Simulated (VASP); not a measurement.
A run of VASP 6.6.1 is set up as follows.

File INCAR:

```
SYSTEM = TiSi12N16
PREC = Accurate
ENCUT = 520
EDIFF = 1E-6
ISMEAR = -1
SIGMA = 0.01
LREAL = .FALSE.
LASPH = .TRUE.
NELM = 120
ALGO = Normal
ISIF = 2
LWAVE = .FALSE.
LCHARG = .FALSE.
GGA = PE
NBANDS = 90
GGA_COMPAT = .FALSE.
```

File KPOINTS:

```
Automatic mesh
0
G
  1 1 1
  0 0 0
```

The input POSCAR:

```
TiSi12N16
1.0
    7.6633883300      0.0000000000      0.0000000000
   -3.8316941700      6.6366889800      0.0000000000
    0.0000000000      0.0000000000      5.8522780000
Si N Ti
12 16 1
Direct
    0.2266836339      0.8193095239      0.3721541151
    0.4065968111      0.2266040333      0.1274915626
    0.8193814503      0.5919123551      0.1274708081
    0.1792109225      0.4065140439      0.3721401126
    0.5920050868      0.7718264496      0.3721195755
    0.7719300890      0.1791271617      0.1274904021
    0.2235132915      0.8212818416      0.8785985822
    0.4014661135      0.2234396088      0.6210259593
    0.8213162299      0.5970313570      0.6210036205
    0.1772617054      0.4014082437      0.8786037997
    0.5971275535      0.7750110901      0.8785943129
    0.7750713146      0.1771604589      0.6210062089
    0.3326315998      0.6658862274      0.3778407548
    0.6659754825      0.3325491663      0.1218241680
    0.9642798856      0.6671055733      0.3736381195
    0.2963696530      0.9641957580      0.1259952528
    0.6671654499      0.7020997445      0.1259621877
    0.3314246840      0.2963329722      0.3736466529
    0.0343304298      0.3313198648      0.1259768280
    0.7022736503      0.0342357187      0.3736152135
    0.3326304200      0.6659071464      0.8774517431
    0.6659677129      0.3325473106      0.6221564745
    0.9584952673      0.6779970084      0.8756413208
    0.2797316895      0.9584420865      0.6239570202
    0.6780571187      0.7187797098      0.6239558696
    0.3205204921      0.2796506766      0.8756592052
    0.0400770905      0.3204742255      0.6239652021
    0.7188268096      0.0400209340      0.8756652972
   -0.0007212394     -0.0007675588     -0.2502018505
```

Potentials or basis: VASP PAW PBE potentials, release 64 (Si, N, Ti_sv).

Launch:

```bash
$ cat potpaw_PBE.64/Si/POTCAR potpaw_PBE.64/N/POTCAR potpaw_PBE.64/Ti_sv/POTCAR > POTCAR
$ mpirun -np 1 vasp_gam > vasp.out
```

(1) What does it give for the largest force?

(2) Estimate the pressure.

Answers

(1) 0.013 eV/Å.

(2) 3.8 GPa.

Caveat: the k points lie up to 1.07 Å⁻¹ apart, too coarse for converged energies, forces and pressures.

Timing: the PBE single point behind this (29 atoms in its input) needed 90 s of wall time on one MPI rank of Intel Xeon Platinum 8375C (Ice Lake). The host was shared, so the time is rough.
